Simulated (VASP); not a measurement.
# SiSn4 (P2/m) in VASP: a series of runs

The runs below take SiSn4 through single point, with PBE.

Everything below comes from runs of VASP 6.6.1. Logs are shortened: lines on timing, memory, paths and dates and some standing lists are left out, and cuts for length are marked.

### 1 The cell of the first run

The structure is monoclinic, space group P2/m (No. 10). The conventional cell has a = 5.362 Å, b = 3.876 Å, c = 6.378 Å, α = 90.00°, β = 92.31°, γ = 90.00°. Si (site symmetry 2/m) has 6 Sn at 2.77 to 2.79 Å within 3.6 Å. Sn (site symmetry m) has 1 Si at 2.77 Å and 6 Sn at 3.09 to 3.43 Å within 3.6 Å. Sn (site symmetry m) has 2 Si at 2.79 Å and 12 Sn at 3.24 to 4.07 Å within 4.1 Å.

### 2 Single point, PBE

INCAR reads:

```
ALGO     = Fast           # electronic algorithm
EDIFF    = 1E-7           # SCF threshold, eV
ENCUT    = 520            # plane-wave cutoff, eV
GGA      = PE             # functional
ISIF     = 2              # what is computed and relaxed
ISMEAR   = 0              # smearing method
LASPH    = True           # aspherical terms in the spheres
LCHARG   = False          # write CHGCAR
LREAL    = False          # projectors in reciprocal space
LWAVE    = False          # write WAVECAR
NBANDS   = 38             # bands
NELM     = 80             # most SCF steps
PREC     = Accurate       # precision mode
SIGMA    = 0.1            # smearing width, eV
```

KPOINTS reads:

```
k-points
0
Gamma
  4 4 4
```

POSCAR reads:

```
SiSn4
1.0
    5.3611538335      0.0000000000     -0.0766628541
    0.0000000000      3.8761050291      0.0000000000
   -0.1660400999      0.0000000000      6.3761123025
Si Sn
1 4
Direct
    0.5000000000      0.5000000000      0.5000000000
    0.7502203124      0.5000000000      0.1290834184
    0.1928318896      0.0000000000      0.3101592009
    0.8071681104      0.0000000000      0.6898407991
    0.2497796876      0.5000000000      0.8709165816
```

Potentials or basis: VASP PAW PBE potentials, release 64 (Si, Sn_d).

Started as:

```sh
$ cat potpaw_PBE.64/Si/POTCAR potpaw_PBE.64/Sn_d/POTCAR > POTCAR
$ mpirun -np 1 vasp_std > vasp.out
```

OUTCAR:

```text
EDIFF = 1E-7
   ENCUT = 520
   GGA = PE
   ISIF = 2
   ISMEAR = 0
   LASPH = True
   LREAL = False
   NELM = 80
   PREC = Accurate

 ion  position               nearest neighbor table
   1  0.500  0.500  0.500-   2 2.77   5 2.77   4 2.79   3 2.79   3 2.79   4 2.79
   2  0.750  0.500  0.129-   1 2.77   5 3.09   5 3.20   3 3.24   3 3.24   4 3.43   4 3.43
   3  0.193  0.000  0.310-   1 2.79   1 2.79   2 3.24   2 3.24   4 3.25   5 3.43   5 3.43
   4  0.807  0.000  0.690-   1 2.79   1 2.79   5 3.24   5 3.24   3 3.25   2 3.43   2 3.43
   5  0.250  0.500  0.871-   1 2.77   2 3.09   2 3.20   4 3.24   4 3.24   3 3.43   3 3.43

  LATTYP: Found a simple monoclinic cell.
 ALAT       =     5.3617019331
 B/A-ratio  =     0.7229243769
 C/A-ratio  =     1.1895987389
 COS(beta)  =    -0.0403228617

  Lattice vectors:

 A1 = (   5.3611538335,   0.0000000000,  -0.0766628541)
 A2 = (   0.0000000000,   3.8761050291,   0.0000000000)
 A3 = (  -0.1660400999,   0.0000000000,   6.3761123025)

Analysis of symmetry for initial positions (statically):
=====================================================================
 Subroutine PRICEL returns:
 Original cell was already a primitive cell.

 Routine SETGRP: Setting up the symmetry group for a
 simple monoclinic supercell.

 Subroutine GETGRP returns: Found  4 space group operations
 (whereof  4 operations were pure point group operations)
 out of a pool of  4 trial point group operations.

The static configuration has the point symmetry C_2h.

Analysis of symmetry for dynamics (positions and initial velocities):
=====================================================================
 Subroutine PRICEL returns:
 Original cell was already a primitive cell.

 Routine SETGRP: Setting up the symmetry group for a
 simple monoclinic supercell.

 Subroutine GETGRP returns: Found  4 space group operations
 (whereof  4 operations were pure point group operations)
 out of a pool of  4 trial point group operations.

The dynamic configuration has the point symmetry C_2h.

 Subroutine INISYM returns: Found  4 space group operations
 (whereof  4 operations are pure point group operations),
 and found     1 'primitive' translations

----------------------------------------------------------------------------------------

                                     Primitive cell

  volume of cell :     132.4488

  direct lattice vectors                    reciprocal lattice vectors
     5.361153834  0.000000000 -0.076662854     0.186596495  0.000000000  0.004859152
     0.000000000  3.876105029  0.000000000     0.000000000  0.257990945  0.000000000
    -0.166040100  0.000000000  6.376112303     0.002243533  0.000000000  0.156893804

  length of vectors
     5.361701933  3.876105029  6.378273858     0.186659753  0.257990945  0.156909845

  position of ions in fractional coordinates (direct lattice)
     0.500000000  0.500000000  0.500000000
     0.750220312  0.500000000  0.129083418
     0.192831890  0.000000000  0.310159201
     0.807168110  0.000000000  0.689840799
     0.249779688  0.500000000  0.870916582

  ion indices of the primitive-cell ions
   primitive index   ion index
                 1           1
                 2           2
                 3           3
                 4           4
                 5           5

----------------------------------------------------------------------------------------

 KPOINTS: k-points

Automatic generation of k-mesh.
 Grid dimensions read from file:
 generate k-points for:    4    4    4

 Generating k-lattice:

  Cartesian coordinates                     Fractional coordinates (reciprocal lattice)
     0.046649124  0.000000000  0.001214788     0.250000000  0.000000000  0.000000000
     0.000000000  0.064497736  0.000000000     0.000000000  0.250000000  0.000000000
     0.000560883  0.000000000  0.039223451     0.000000000  0.000000000  0.250000000

  Length of vectors
     0.046664938  0.064497736  0.039227461

  Shift w.r.t. Gamma in fractional coordinates (k-lattice)
     0.000000000  0.000000000  0.000000000

 Subroutine IBZKPT returns following result:
 ===========================================

 Found     30 irreducible k-points:

 Following reciprocal coordinates:
            Coordinates               Weight
  0.000000  0.000000  0.000000      1.000000
  0.250000  0.000000 -0.000000      2.000000
  0.500000  0.000000 -0.000000      1.000000
  0.000000  0.250000  0.000000      2.000000
  0.250000  0.250000 -0.000000      4.000000
  0.500000  0.250000 -0.000000      2.000000
[... 16 lines left out ...]
  0.250000  0.000000  0.500000      2.000000
  0.500000  0.000000  0.500000      1.000000
 [... further k-points ...]
   k-points           NKPTS =     30   k-points in BZ     NKDIM =     30   number of bands    NBANDS=     38
   number of dos      NEDOS =    301   number of ions     NIONS =      5
   total plane-waves  NPLWV =  57600
   dimension x,y,z NGX =    40 NGY =   30 NGZ =   48
   dimension x,y,z NGXF=    80 NGYF=   60 NGZF=   96
   ions per type =               1   4
   NGX,Y,Z   is equivalent  to a cutoff of  12.40, 12.87, 12.51 a.u.
   NGXF,Y,Z  is equivalent  to a cutoff of  24.80, 25.73, 25.02 a.u.
 SYSTEM =  unknown system
   PREC   = accura    normal or accurate (medium, high low for compatibility)
   ISTART =      0    job   : 0-new  1-cont  2-samecut
   ICHARG =      2    charge: 1-file 2-atom 10-const
   ISPIN  =      1    spin polarized calculation?
   LNONCOLLINEAR =      F non collinear calculations
   LSORBIT =      F    spin-orbit coupling
   LASPH  =      T    aspherical Exc in radial PAW
   ENCUT  =  520.0 eV  38.22 Ry    6.18 a.u.   9.97  7.21 11.86*2*pi/ulx,y,z
   NELM   =     80;   NELMIN=  2; NELMDL= -5     # of ELM steps
   EDIFF  = 0.1E-06   stopping-criterion for ELM
   LREAL  =      F    real-space projection
   EDIFFG = 0.1E-05   stopping-criterion for IOM
   NSW    =      0    number of steps for IOM
   IBRION =     -1    ionic relax: 0-MD 1-quasi-New 2-CG
   NFREE  =      0    steps in history (QN), initial steepest desc. (CG)
   ISIF   =      2    stress and relaxation
   ISYM   =      2    0-nonsym 1-usesym 2-fastsym
   POTIM  = 0.5000    time-step for ionic-motion
   TEBEG  =    0.0;   TEEND  =   0.0 temperature during run
   PSTRESS=    0.0 pullay stress
   NELECT =      60.0000    total number of electrons
   NUPDOWN=      -1.0000    fix difference up-down
   EMIN   =  10.00;   EMAX   =-10.00  energy-range for DOS
   EFERMI =   0.00;   METHOD = LEGACY
   ISMEAR =     0;   SIGMA  =   0.10  broadening in eV -4-tet -1-fermi 0-gaus
   EFERMI_NEDOS =   21; number of points for ismear=-14 and -15
   IALGO  =     68    algorithm
   IMIX   =      4    mixing-type and parameters
     AMIX     =   0.40;   BMIX     =  1.00
     AMIX_MAG =   1.60;   BMIX_MAG =  1.00
  volume/ion in A,a.u.               =      26.49       178.76
  Fermi-wavevector in a.u.,A,eV,Ry     =   1.257311  2.375973 21.508497  1.580830
  Thomas-Fermi vector in A             =   2.390976
   LORBIT       =      0    0 simple, 1 ext, 2 COOP (PROOUT), +10 PAW based schemes
   GGA     = PE    functional components
   LHFCALC =     F    Hartree Fock is set to
   AEXX    =    0.0000 exact exchange contribution
   IVDW    =     0    specifies the selected vdW correction
   LEPSILON=     F    determine dielectric tensor
   LRPA    =     F    only Hartree local field effects (RPA)
 non-spin polarized calculation
 RMM-DIIS sequential band-by-band and
 Gauss-broadening in eV      SIGMA  =   0.10
  energy-cutoff  :      520.00
  volume of cell :      132.45
 maximum number of plane-waves:      3588
   NGX = 19   NGY = 15   NGZ = 23

 number of electron      59.9999987 magnetization

 Free energy of the ion-electron system (eV)
  ---------------------------------------------------
  ext. energy  EPLUGINS =         0.00000000
  ---------------------------------------------------
  free energy    TOTEN  =       -19.83400639 eV

  energy without entropy =      -19.82050752  energy(sigma->0) =      -19.82725696

 E-fermi :   7.3756     XC(G=0): -10.0750

 val. band max:        7.3463054576   @ k =   0.5000   0.0000  -0.0000
 cond. band min:       7.3824452144   @ k =   0.2500   0.2500  -0.0000
 fundamental gap:      0.0361397567
 Fermi energy:         7.3755776301

 k-point     1 :       0.0000    0.0000    0.0000
  band No.  band energies     occupation
      1     -14.2064      2.00000
      2     -14.1866      2.00000
      3     -14.1785      2.00000
      4     -14.1390      2.00000
      5     -14.1326      2.00000
      6     -14.1313      2.00000
[... 30 lines left out ...]
     37      12.2728      0.00000
     38      12.3530      0.00000

 k-point     2 :       0.2500    0.0000   -0.0000
  band No.  band energies     occupation
      1     -14.2080      2.00000
      2     -14.1874      2.00000
      3     -14.1779      2.00000
      4     -14.1502      2.00000
      5     -14.1367      2.00000
      6     -14.1308      2.00000
[... 30 lines left out ...]
     37      11.8240      0.00000
     38      12.7078      0.00000

 k-point     3 :       0.5000    0.0000   -0.0000
  band No.  band energies     occupation
      1     -14.2108      2.00000
      2     -14.1901      2.00000
      3     -14.1751      2.00000
      4     -14.1495      2.00000
      5     -14.1368      2.00000
      6     -14.1347      2.00000
[... 30 lines left out ...]
     37      11.4128      0.00000
     38      12.3361      0.00000

 k-point     4 :       0.0000    0.2500    0.0000
  band No.  band energies     occupation
      1     -14.2034      2.00000
      2     -14.1885      2.00000
      3     -14.1703      2.00000
      4     -14.1464      2.00000
      5     -14.1366      2.00000
      6     -14.1233      2.00000
[... 30 lines left out ...]
     37      11.8852      0.00000
     38      12.8065      0.00000
[... 703 lines left out ...]
      4     -14.1405      2.00000
      5     -14.1363      2.00000
      6     -14.1196      2.00000
[... 30 lines left out ...]
     37      12.1528      0.00000
     38      12.3151      0.00000

 k-point    23 :       0.2500    0.0000    0.5000
  band No.  band energies     occupation
      1     -14.2077      2.00000
      2     -14.1863      2.00000
      3     -14.1772      2.00000
      4     -14.1443      2.00000
      5     -14.1405      2.00000
      6     -14.1211      2.00000
[... 30 lines left out ...]
     37      11.6733      0.00000
     38      12.3511      0.00000

 k-point    24 :       0.5000    0.0000    0.5000
  band No.  band energies     occupation
      1     -14.2120      2.00000
      2     -14.1903      2.00000
      3     -14.1693      2.00000
      4     -14.1462      2.00000
      5     -14.1453      2.00000
      6     -14.1310      2.00000
[... 30 lines left out ...]
     37      10.9681      0.00000
     38      12.1004      0.00000

 [... further k-points ...]

------------------------ aborting loop because EDIFF is reached ----------------------------------------

  FORCE on cell =-STRESS in cart. coord.  units (eV):
  Direction    XX          YY          ZZ          XY          YZ          ZX
  --------------------------------------------------------------------------------------
  -------------------------------------------------------------------------------------
  Total        0.0094820      0.0042836     -0.0957414      0.0000000      0.0000000      0.0571604
  in kB        0.1146994      0.0518167     -1.1581429      0.0000000      0.0000000      0.6914453
  external PRESSURE =      -0.3305423 kB  Pullay stress =       0.0000000 kB

 VOLUME and BASIS-vectors are now :
 -----------------------------------------------------------------------------
  energy-cutoff  :      520.00
  volume of cell :      132.45
      direct lattice vectors                 reciprocal lattice vectors
     5.361153834  0.000000000 -0.076662854     0.186596495  0.000000000  0.004859152
     0.000000000  3.876105029  0.000000000     0.000000000  0.257990945  0.000000000
    -0.166040100  0.000000000  6.376112303     0.002243533  0.000000000  0.156893804

 POSITION                                       TOTAL-FORCE (eV/Angst)
 -----------------------------------------------------------------------------------
      2.59756      1.93805      3.14972        -0.000000     -0.000000      0.000000
      4.00061      1.93805      0.76554        -0.011844     -0.000000      0.016151
      0.98230      0.00000      1.96283        -0.011885     -0.000000      0.019915
      4.21281      0.00000      4.33662         0.011885     -0.000000     -0.019915
      1.19450      1.93805      5.53391         0.011844      0.000000     -0.016151
 -----------------------------------------------------------------------------------
    total drift:                                0.000000     -0.000000      0.000000

  FREE ENERGIE OF THE ION-ELECTRON SYSTEM (eV)
  ---------------------------------------------------
  free  energy   TOTEN  =       -19.8340063903 eV

  energy  without entropy=      -19.8205075223  energy(sigma->0) =      -19.82725696
```

Run time: 2.1 min. Hardware: 1 thread of AMD EPYC 9755, shared host; peak memory 0.26 GiB.

What came out:

```
Free energy            : -19.8340 eV
Pressure               : 0.0 GPa
Largest force          : 0.023 eV/Å
Band gap on the k mesh : zero (bands 30 and 31 overlap by 2.65 eV)
```

Forces in eV/Å, atoms in the order of the input:
```
Si   0.000  0.000  0.000
Sn  -0.012  0.000  0.016
Sn  -0.012  0.000  0.020
Sn   0.012  0.000 -0.020
Sn   0.012  0.000 -0.016
```

Stress tensor (GPa, compression positive):
```
 0.01  0.00  0.07
 0.00  0.01  0.00
 0.07  0.00 -0.12
```

Caveat: the k points lie up to 0.41 Å⁻¹ apart, too coarse for converged energies and pressures of a metal; spin-orbit coupling is left out, which moves the levels of the heavy elements.

### 3 Single point, PBE

This run uses another cell than the first one, of 26.60 Å³/atom.

INCAR reads:

```
SYSTEM = SiSn4
  ALGO = Fast
  EDIFF = 1E-6
  ENCUT = 520
  GGA = PE
  ISIF = 2
  ISMEAR = 0
  LASPH = .True.
  LCHARG = .False.
  LREAL = .False.
  LWAVE = .False.
  NBANDS = 38
  NELM = 100
  PREC = Accurate
  SIGMA = 0.1
```

KPOINTS reads:

```
k-points
0
Gamma
  4 4 4
  0 0 0
```

POSCAR reads:

```
SiSn4
1.0
    5.4907127409      0.0000000000      0.0000000000
    0.0000000000      3.8778870729      0.0000000000
   -0.0807215378      0.0000000000      6.2470660061
Si Sn
1 4
Direct
    0.5000000000      0.5000000000      0.5000000000
    0.7478415548      0.5000000000      0.1175883989
    0.1946309791      0.0000000000      0.3118938533
    0.8053690209      0.0000000000      0.6881061467
    0.2521584452      0.5000000000      0.8824116011
```

Potentials or basis: VASP PAW PBE potentials, release 64 (Si, Sn_d).

Started as:

```sh
$ cat potpaw_PBE.64/Si/POTCAR potpaw_PBE.64/Sn_d/POTCAR > POTCAR
$ mpirun -np 1 vasp_std > vasp.out
```

Wall time 98 s (1 thread of AMD EPYC 9755, shared host); peak memory 0.26 GiB.

Results (log left out):

```yaml
Free_energy: -19.8090 eV
Pressure: -0.3 GPa
Largest_force: 0.098 eV/Å
Band_gap_on_the_k_mesh: zero (bands 30 and 31 overlap by 2.85 eV)
```

Forces on the atoms (eV/Å):
```
Si   0.000  0.000  0.000
Sn   0.025  0.000  0.079
Sn   0.069  0.000  0.069
Sn  -0.069  0.000 -0.069
Sn  -0.025  0.000 -0.079
```

Stress tensor (GPa, compression positive):
```
-0.55  0.00 -0.41
 0.00 -0.74  0.00
-0.41  0.00  0.37
```

Levels at points of the mesh, in eV from the Fermi level:
```tsv
k point	band 26	band 27	band 28	band 29	band 30	band 31	band 32	band 33	band 34	band 35
(0.00, 0.00, 0.00)	-2.41	-2.08	-1.53	-1.21	-1.04	2.39	2.60	2.68	3.11	3.73
(0.50, 0.00, 0.00)	-4.54	-0.43	-0.32	0.28	0.69	1.82	2.27	3.11	3.71	3.83
(0.00, 0.50, 0.00)	-3.35	-3.21	-2.27	-1.98	-1.14	-0.37	0.43	1.13	1.28	1.58
(0.50, 0.50, 0.00)	-3.78	-2.65	-2.37	-2.23	-2.06	-1.54	-1.22	2.95	3.41	3.48
(0.00, 0.00, 0.50)	-3.88	-1.73	-1.35	-0.63	0.40	1.15	1.20	2.93	3.71	4.25
(0.50, 0.00, 0.50)	-1.51	-0.78	-0.48	-0.17	0.16	1.30	1.42	1.61	1.71	2.25
(0.00, 0.50, 0.50)	-2.86	-2.27	-2.23	-2.11	-1.28	-1.24	-0.48	0.60	1.22	2.30
(0.50, 0.50, 0.50)	-4.59	-4.37	-3.53	-0.24	0.85	1.63	1.70	2.20	2.32	2.63
```

Caveat: the k points lie up to 0.41 Å⁻¹ apart, too coarse for converged energies and pressures of a metal; spin-orbit coupling is left out, which moves the levels of the heavy elements.

The gap in the log of VASP goes by the Fermi energy; the results here count the filled bands.